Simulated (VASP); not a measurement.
# B2As3 (Cmc2_1) in VASP: a series of runs, part 2 of 2

VASP 6.6.1.

### Step 3. Relaxation of cell and atoms, PBE

This run uses another cell than the first one, of 16.61 Å³/atom.

File INCAR:

```
PREC = Accurate
ENCUT = 600
EDIFF = 1E-6
ISMEAR = 0
SIGMA = 0.2
LREAL = False
LASPH = True
NELM = 100
ALGO = Normal
ISIF = 3
LWAVE = False
LCHARG = False
GGA = PE
IBRION = 2
NSW = 36
EDIFFG = -0.08
```

File KPOINTS:

```
Automatic mesh
0
Gamma
  3 3 3
```

File POSCAR:

```
B2As3
1.0
    5.1000000000     -3.0150000000      0.0000000000
    5.1000000000      3.0150000000      0.0000000000
    0.0000000000      0.0000000000      5.4000000000
B As
4 6
Direct
    0.6748000000      0.9960000000      0.5665000000
    0.0040000000      0.3252000000      0.5665000000
    0.9960000000      0.6748000000      0.0665000000
    0.3252000000      0.0040000000      0.0665000000
    0.7525000000      0.2475000000      0.5000000000
    0.0787000000      0.3391000000      0.9198000000
    0.6609000000      0.9213000000      0.9198000000
    0.2475000000      0.7525000000      0.0000000000
    0.9213000000      0.6609000000      0.4198000000
    0.3391000000      0.0787000000      0.4198000000
```

Potentials or basis: VASP PAW PBE potentials, release 64 (B, As).

On the command line:

```
$ cat potpaw_PBE.64/B/POTCAR potpaw_PBE.64/As/POTCAR > POTCAR
$ mpirun -np 1 vasp_std > vasp.out
```

OUTCAR:

```text
PREC = Accurate
   ENCUT = 600
   EDIFF = 1E-6
   ISMEAR = 0
   LREAL = False
   LASPH = True
   NELM = 100
   ISIF = 3
   GGA = PE
   IBRION = 2
   NSW = 36
   EDIFFG = -0.08

 ion  position               nearest neighbor table
   1  0.675  0.996  0.566-   5 1.80   7 1.97  10 1.97   9 1.98
   2  0.004  0.325  0.566-   5 1.80   6 1.97   9 1.97  10 1.98
   3  0.996  0.675  0.066-   8 1.80   9 1.97   6 1.97   7 1.98
   4  0.325  0.004  0.066-   8 1.80  10 1.97   7 1.97   6 1.98
   5  0.752  0.248  0.500-   1 1.80   2 1.80
   6  0.079  0.339  0.920-   2 1.97   3 1.97   4 1.98
   7  0.661  0.921  0.920-   1 1.97   4 1.97   3 1.98
   8  0.248  0.752  0.000-   3 1.80   4 1.80
   9  0.921  0.661  0.420-   3 1.97   2 1.97   1 1.98
  10  0.339  0.079  0.420-   4 1.97   1 1.97   2 1.98

  LATTYP: Found a base centered orthorhombic cell.
 ALAT       =     6.0300000000
 B/A-ratio  =     1.6915422886
 C/A-ratio  =     0.8955223881

  Lattice vectors:

 A1 = (  -5.1000000000,  -3.0150000000,   0.0000000000)
 A2 = (   5.1000000000,  -3.0150000000,   0.0000000000)
 A3 = (   0.0000000000,   0.0000000000,   5.4000000000)

Analysis of symmetry for initial positions (statically):
=====================================================================
 Subroutine PRICEL returns:
 Original cell was already a primitive cell.

 Routine SETGRP: Setting up the symmetry group for a
 base centered orthorhombic supercell.

 Subroutine GETGRP returns: Found  4 space group operations
 (whereof  2 operations were pure point group operations)
 out of a pool of  8 trial point group operations.

The static configuration has the point symmetry C_1h.
 The point group associated with its full space group is C_2v.

Analysis of symmetry for dynamics (positions and initial velocities):
=====================================================================
 Subroutine PRICEL returns:
 Original cell was already a primitive cell.

 Routine SETGRP: Setting up the symmetry group for a
 base centered orthorhombic supercell.
[... 117 lines left out ...]
   NUPDOWN=      -1.0000    fix difference up-down
   EMIN   =  10.00;   EMAX   =-10.00  energy-range for DOS
   EFERMI =   0.00;   METHOD = LEGACY
   ISMEAR =     0;   SIGMA  =   0.20  broadening in eV -4-tet -1-fermi 0-gaus
   EFERMI_NEDOS =   21; number of points for ismear=-14 and -15
   IALGO  =     38    algorithm
   IMIX   =      4    mixing-type and parameters
     AMIX     =   0.40;   BMIX     =  1.00
     AMIX_MAG =   1.60;   BMIX_MAG =  1.00
  volume/ion in A,a.u.               =      16.61       112.07
  Fermi-wavevector in a.u.,A,eV,Ry     =   1.035295  1.956424 14.583215  1.071836
  Thomas-Fermi vector in A             =   2.169632
   LORBIT       =      0    0 simple, 1 ext, 2 COOP (PROOUT), +10 PAW based schemes
   GGA     = PE    functional components
   LHFCALC =     F    Hartree Fock is set to
   AEXX    =    0.0000 exact exchange contribution
   IVDW    =     0    specifies the selected vdW correction
   LEPSILON=     F    determine dielectric tensor
   LRPA    =     F    only Hartree local field effects (RPA)
 conjugate gradient relaxation of ions
 non-spin polarized calculation
 Gauss-broadening in eV      SIGMA  =   0.20
  energy-cutoff  :      600.00
  volume of cell :      166.07
 maximum number of plane-waves:      5552
   NGX = 23   NGY = 23   NGZ = 21

--------------------------------------- Ionic step        1  -------------------------------------------

 number of electron      41.9999999 magnetization

 Free energy of the ion-electron system (eV)
  ---------------------------------------------------
  ext. energy  EPLUGINS =         0.00000000
  ---------------------------------------------------
  free energy    TOTEN  =       -45.99191585 eV

  energy without entropy =      -45.88645741  energy(sigma->0) =      -45.93918663

------------------------ aborting loop because EDIFF is reached ----------------------------------------

  FORCE on cell =-STRESS in cart. coord.  units (eV):
  Direction    XX          YY          ZZ          XY          YZ          ZX
  --------------------------------------------------------------------------------------
  -------------------------------------------------------------------------------------
  Total       35.8888113     18.7281344     15.6223036      0.0000000      0.0000000      0.0000000
  in kB      346.2489049    180.6857290    150.7212227      0.0000000      0.0000000      0.0000000
  external PRESSURE =     225.8852855 kB  Pullay stress =       0.0000000 kB
[... 610 lines left out ...]
     26       7.4479      0.00000
     27       8.0309      0.00000

[... ionic steps 4 to 27 ...]

--------------------------------------- Ionic step       28  -------------------------------------------

 number of electron      41.9999998 magnetization

------------------------ aborting loop because EDIFF is reached ----------------------------------------
[... 83 lines left out ...]
--------------------------------------- Ionic step       30  -------------------------------------------

 number of electron      41.9999999 magnetization

 Free energy of the ion-electron system (eV)
  ---------------------------------------------------
  ext. energy  EPLUGINS =         0.00000000
  ---------------------------------------------------
  free energy    TOTEN  =       -51.54600347 eV

  energy without entropy =      -51.46000640  energy(sigma->0) =      -51.50300493

 E-fermi :   5.5686     XC(G=0): -10.3730

 val. band max:        5.5640397022   @ k =   0.3333   0.0000   0.3333
 cond. band min:       5.6024816165   @ k =   0.3333   0.3333   0.3333
 fundamental gap:      0.0384419143
 Fermi energy:         5.5685943830
[... 275 lines left out ...]
  FREE ENERGIE OF THE ION-ELECTRON SYSTEM (eV)
  ---------------------------------------------------
  free  energy   TOTEN  =       -51.5460034690 eV

  energy  without entropy=      -51.4600063972  energy(sigma->0) =      -51.50300493

 reached required accuracy - stopping structural energy minimisation
```

CONTCAR:

```text
B2As3
   1.00000000000000
     4.3667084486767243   -3.1134720789172676    0.0000000000000000
     4.3667084486767243    3.1134720789172676    0.0000000000000000
     0.0000000000000000    0.0000000000000000    5.7578390804194095
  B               As
     4     6
Direct
     0.6687103010555755    0.9841148399600267    0.5756666537416556
     0.0158851600399733    0.3312896989444244    0.5756666537416556
     0.9841148399600268    0.6687103010555756    0.0756666537416558
     0.3312896989444244    0.0158851600399732    0.0756666537416558
     0.6488038030969838    0.3511961969030159    0.4413834245910589
     0.9967148846976580    0.3030477253738681    0.9399416339628149
     0.6969522746261320    0.0032851153023417    0.9399416339628149
     0.3511961969030159    0.6488038030969838    0.9413834245910589
     0.0032851153023417    0.6969522746261320    0.4399416339628144
     0.3030477253738681    0.9967148846976580    0.4399416339628144

  0.00000000E+00  0.00000000E+00  0.00000000E+00
  0.00000000E+00  0.00000000E+00  0.00000000E+00
  0.00000000E+00  0.00000000E+00  0.00000000E+00
  0.00000000E+00  0.00000000E+00  0.00000000E+00
  0.00000000E+00  0.00000000E+00  0.00000000E+00
  0.00000000E+00  0.00000000E+00  0.00000000E+00
  0.00000000E+00  0.00000000E+00  0.00000000E+00
  0.00000000E+00  0.00000000E+00  0.00000000E+00
  0.00000000E+00  0.00000000E+00  0.00000000E+00
  0.00000000E+00  0.00000000E+00  0.00000000E+00
```

Run time: 29 min. Hardware: 1 thread of Intel Xeon 8259CL, shared host; peak memory 0.35 GiB.

What came out:

| Quantity | Value |
| --- | --- |
| Free energy | -51.5460 eV |
| Relaxed volume | 15.66 Å³/atom |
| Relaxed cell | a = 5.363 Å, b = 5.363 Å, c = 5.758 Å, α = 90.00°, β = 90.00°, γ = 70.98° |
| Space group after relaxing (to 0.1 Å) | Cmc2_1 (No. 36) |
| Energy gained by relaxing | 555.4 meV/atom |
| Ionic steps | 30 |
| Pressure after relaxing | -0.3 GPa |
| Largest force after relaxing | 0.080 eV/Å |
| Band gap on the k mesh | zero (bands 21 and 22 overlap by 0.62 eV) |

Forces in eV/Å, atoms in the order of the input:
```
B    0.026  0.000 -0.029
B   -0.026  0.000 -0.029
B    0.026  0.000 -0.029
B   -0.026  0.000 -0.029
As   0.000  0.052  0.058
As  -0.015 -0.078 -0.001
As   0.015 -0.078 -0.001
As   0.000 -0.052  0.058
As   0.015  0.078 -0.001
As  -0.015  0.078 -0.001
```

The path:
| step | energy change (eV) | largest force (eV/Å) | pressure (GPa) | volume (Å³) |
| --- | --- | --- | --- | --- |
| 1 | 0.0000 | 4.4516 | 22.59 | 166.07 |
| 2 | -1.9962 | 0.6494 | -8.13 | 228.43 |
| 3 | -3.0851 | 1.1190 | -0.65 | 198.92 |
| 4 | -3.0855 | 1.1590 | -0.39 | 198.23 |
| 5 | -3.3387 | 1.0335 | -1.50 | 198.76 |
| 6 | -3.4239 | 0.8888 | -2.26 | 199.14 |
| 7 | -3.5961 | 0.8581 | -2.11 | 196.67 |
| 8 | -3.9817 | 0.9175 | -1.69 | 189.22 |
| 9 | -3.9655 | 1.2455 | -0.05 | 174.19 |
| 10 | -4.0926 | 1.0910 | -1.03 | 181.33 |
| 11 | -4.2703 | 0.7703 | -0.08 | 176.41 |
| 12 | -4.2927 | 0.8596 | 0.59 | 173.96 |
| 13 | -4.5179 | 0.8502 | 0.40 | 171.33 |
| 14 | -5.1425 | 0.7077 | -0.48 | 163.56 |
| 15 | -2.8346 | 6.5733 | 5.79 | 148.64 |
| 16 | -5.1837 | 0.6534 | -0.18 | 162.29 |
| 17 | -5.2084 | 0.9801 | -0.17 | 155.38 |
| 18 | -5.3053 | 0.5572 | -0.35 | 159.35 |
| 19 | -5.3173 | 0.5182 | -0.37 | 158.12 |
| 20 | -5.4276 | 0.6492 | 1.01 | 154.52 |
| 21 | -5.4405 | 0.4556 | 0.52 | 155.36 |
| 22 | -5.5213 | 0.2625 | 0.03 | 155.82 |
| 23 | -5.5216 | 0.2628 | 0.04 | 155.80 |
| 24 | -5.5356 | 0.2202 | -0.28 | 155.96 |
| 25 | -5.5373 | 0.1652 | -0.21 | 155.92 |
| 26 | -5.5428 | 0.1262 | 0.30 | 155.30 |
| 27 | -5.5428 | 0.1226 | 0.36 | 155.23 |
| 28 | -5.5480 | 0.1029 | 0.03 | 155.82 |
| 29 | -5.5508 | 0.1113 | -0.47 | 156.73 |
| 30 | -5.5541 | 0.0798 | -0.28 | 156.56 |

Final structure:
```xyz
10
Lattice="4.3667 -3.1135 0.0000 4.3667 3.1135 0.0000 0.0000 0.0000 5.7578" Properties=species:S:1:pos:R:3 pbc="T T T"
B     7.2174    0.9820    3.3146
B     1.5160    0.9820    3.3146
B     7.2174   -0.9820    0.4357
B     1.5160   -0.9820    0.4357
As    4.3667   -0.9266    2.5414
As    5.6757   -2.1597    5.4120
As    3.0577   -2.1597    5.4120
As    4.3667    0.9266    5.4203
As    3.0577    2.1597    2.5331
As    5.6757    2.1597    2.5331
```

Caveat: the k points lie up to 0.41 Å⁻¹ apart in the final cell, too coarse for converged energies and pressures of a metal; semilocal functionals underestimate gaps, so a narrow gap can read as zero; the relaxation stopped at a loose force limit of 0.08 eV/Å, so its end isn't a converged minimum.
